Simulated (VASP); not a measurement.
A run of VASP 6.6.1:

INCAR

```
SYSTEM = MnO2
ALGO     = Normal         ! electronic algorithm
EDIFF    = 1E-6           ! SCF threshold, eV
ENCUT    = 600            ! plane-wave cutoff, eV
GGA      = PE             ! functional
GGA_COMPAT= .FALSE.      
ISIF     = 2              ! what is computed and relaxed
ISMEAR   = 1              ! smearing method
LASPH    = .TRUE.         ! aspherical terms in the spheres
LCHARG   = .TRUE.         ! write CHGCAR
LELF     = .TRUE.         ! ELF
LREAL    = .FALSE.        ! projectors in reciprocal space
LVHAR    = .TRUE.       
LWAVE    = .FALSE.        ! write WAVECAR
NBANDS   = 34             ! bands
NELM     = 120            ! most SCF steps
PREC     = Accurate       ! precision mode
SIGMA    = 0.1468         ! smearing width, eV
```

Contents of KPOINTS:

```
k-points
0
G
  4 4 6
  0 0 0
```

Contents of POSCAR:

```
MnO2
1.0
    4.5627030000      0.0000000000      0.0000000000
    0.0000000000      4.5627030000      0.0000000000
    0.0000000000      0.0000000000      3.1079880000
O Mn
4 2
Direct
    0.3046000000      0.3046000000      0.0000000000
    0.1954000000      0.8046000000      0.5000000000
    0.6954000000      0.6954000000      0.0000000000
    0.8046000000      0.1954000000      0.5000000000
    0.0000000000      0.0000000000      0.0000000000
    0.5000000000      0.5000000000      0.5000000000
```

Potentials or basis: VASP PAW PBE potentials, release 64 (O, Mn_pv).

Run with:

```sh
$ cat potpaw_PBE.64/O/POTCAR potpaw_PBE.64/Mn_pv/POTCAR > POTCAR
$ mpirun -np 1 vasp_std > vasp.out
```

Hardware: 1 thread of Intel Xeon 8481C (shared host).

How long does it take, and how much memory?

Wall time 56 s on 1 thread of Intel Xeon 8481C (shared host), peak memory 0.21 GiB. Counts: scf iterations 17, k points 24.
